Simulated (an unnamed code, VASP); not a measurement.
Two plane-wave programs on Be2C

```xyz
3
Lattice="0.0000 2.1935 2.1935 2.1935 0.0000 2.1935 2.1935 2.1935 0.0000" Properties=species:S:1:pos:R:3 pbc="T T T"
C     0.0000    0.0000    0.0000
Be    3.2902    3.2902    3.2902
Be    1.0967    1.0967    1.0967
```

Alike in both runs: task single point; functional PBE; k mesh 11 × 11 × 11; occupations fermi-dirac, width 0.05 eV; no spin polarisation.

|  | VASP | unnamed code |
| --- | --- | --- |
| version | VASP 6.6.1 | unnamed code |
| potentials or method | VASP PAW PBE potentials, release 64 (C, Be) | unnamed-code PAW |
| plane-wave cutoff (eV) | 600 | 420 |
| valence electrons in the cell | 8 | 8 |

VASP gave:

- gap on the k mesh at the Fermi level (eV): 1.23
- least direct gap on the mesh (eV): 4.05
- pressure (GPa): -7.3

**Question.** Which values does the unnamed code return?

**Answer.** gap on the k mesh at the Fermi level (eV): 1.25; least direct gap on the mesh (eV): 4.06; pressure (GPa): -7.6.

Noted on the unnamed code's run: odd divisions of the mesh miss points on the zone boundary, where band edges often lie, so the gap on the mesh can be too wide.

Time and hardware:

|  | VASP | unnamed code |
| --- | --- | --- |
| wall time | not given | 0.86 s |
| run on | 1 core | 1 thread |
| processor | Intel Xeon Platinum 8259CL (Skylake/Cascade Lake) | Intel Xeon at 2.3 GHz |
| launch command | `mpirun -np 1 vasp_std > vasp.out` | `dft run input.yaml --threads 1 --pin off --max-ram 3584MiB --backend cpu --events-out ev --progress --plain --runs-dir out` |

Each run was timed once on a shared host, so it is rough. A run may also have computed things that aren't shown. The unnamed code was a development build.
